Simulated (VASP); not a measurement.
Here is a VASP 6.6.1 calculation.

The input INCAR:

```
SYSTEM = Sc2GaAs3
  PREC = Accurate
  ENCUT = 500
  EDIFF = 1E-6
  ISMEAR = 0
  SIGMA = 0.2
  LREAL = .FALSE.
  LASPH = .TRUE.
  NELM = 120
  ALGO = Normal
  ISIF = 2
  LWAVE = .FALSE.
  LCHARG = .FALSE.
  GGA = PE
  NBANDS = 34
  GGA_COMPAT = .FALSE.
```

File KPOINTS:

```
regular mesh
0
G
  4 4 2
  0 0 0
```

POSCAR

```
Sc2GaAs3
1.0
    3.7176290123      0.0000000000      0.0000000000
    0.0000000000      3.7176290123      0.0000000000
    0.0000000000      0.0000000000      8.5817972163
Sc Ga As
2 1 3
Direct
    0.0000000000      0.0000000000      0.1971307156
    0.0000000000      0.0000000000      0.8028692844
    0.5000000000      0.5000000000      0.0000000000
    0.5000000000      0.5000000000      0.3149026036
    0.5000000000      0.5000000000      0.6850973964
    0.0000000000      0.0000000000      0.5000000000
```

Potentials or basis: VASP PAW PBE potentials, release 64 (Sc_sv, Ga_d, As).

The run is started by

```console
$ cat potpaw_PBE.64/Sc_sv/POTCAR potpaw_PBE.64/Ga_d/POTCAR potpaw_PBE.64/As/POTCAR > POTCAR
$ mpirun -np 1 vasp_std > vasp.out
```

(1) Predict the largest force.

(2) What does it give for the pressure?

(3) Estimate the band gap on the k mesh.

## Answers

(1) 0.031 eV/Å.

(2) -0.1 GPa.

(3) zero (bands 25 and 26 overlap by 0.84 eV).

Caveat: the k points lie up to 0.42 Å⁻¹ apart, too coarse for converged energies and pressures of a metal.

Time and hardware: the PBE single point behind this (6 atoms in its input) took 2.1 min on one MPI rank of Intel Xeon 8481C. The host was shared with other jobs.
